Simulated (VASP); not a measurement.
A run of VASP 6.6.1:

File INCAR:

```
SYSTEM = Cu16C
ALGO = Normal ; EDIFF = 1E-6
ENCUT = 520 ; GGA = PE
ISIF = 2 ; ISMEAR = 1
LASPH = .True. ; LCHARG = .False.
LREAL = Auto ; LWAVE = .False.
NBANDS = 104 ; NELM = 80
PREC = Accurate ; SIGMA = 0.1
```

Contents of KPOINTS:

```
k-points
0
Gamma
  4 4 4
  0 0 0
```

POSCAR

```
Cu16C
1.0
   -3.6303500600      3.6303500600      3.6303500600
    3.6303500600     -3.6303500600      3.6303500600
    3.6303500600      3.6303500600     -3.6303500600
Cu C
16 1
Direct
   -0.0134868537     -0.0253114709     -0.0237975673
    0.0115291912      0.2557410400      0.7573036910
   -0.0135057224      0.5109825414      0.5125007146
    0.0114971006      0.7551237359      0.2567507223
    0.2603682797      0.0055270152      0.7556329155
    0.2390916814      0.2460805391      0.4938609143
    0.2396771622      0.4922839314      0.2482501646
    0.2601524603      0.7538460354      0.0071024831
    0.4940420263     -0.0035324417      0.4983327971
    0.4892124645      0.2435492405      0.2453828103
    0.4940712246      0.4965876486     -0.0014077155
    0.4892380819      0.7444655351      0.7462946975
    0.7511688831      0.0110876360      0.2407417978
    0.7514203740      0.2394488095      0.0126034678
    0.7634247260      0.4713522034      0.7930145723
    0.7644674630      0.7921376596      0.4733274950
    0.6103535371      0.5550321503      0.5558976315
```

Potentials or basis: VASP PAW PBE potentials, release 64 (Cu, C).

Run with:

```sh
$ cat potpaw_PBE.64/Cu/POTCAR potpaw_PBE.64/C/POTCAR > POTCAR
$ mpirun -np 1 vasp_std > vasp.out
```

Hardware: 1 thread of Intel Xeon 8481C, with other jobs on the host.

Q: How long does it take, and how much memory?

A: It took 36 min on 1 thread of Intel Xeon 8481C, with other jobs on the host, peak memory 0.61 GiB. Counts: scf iterations 19, k points 36.
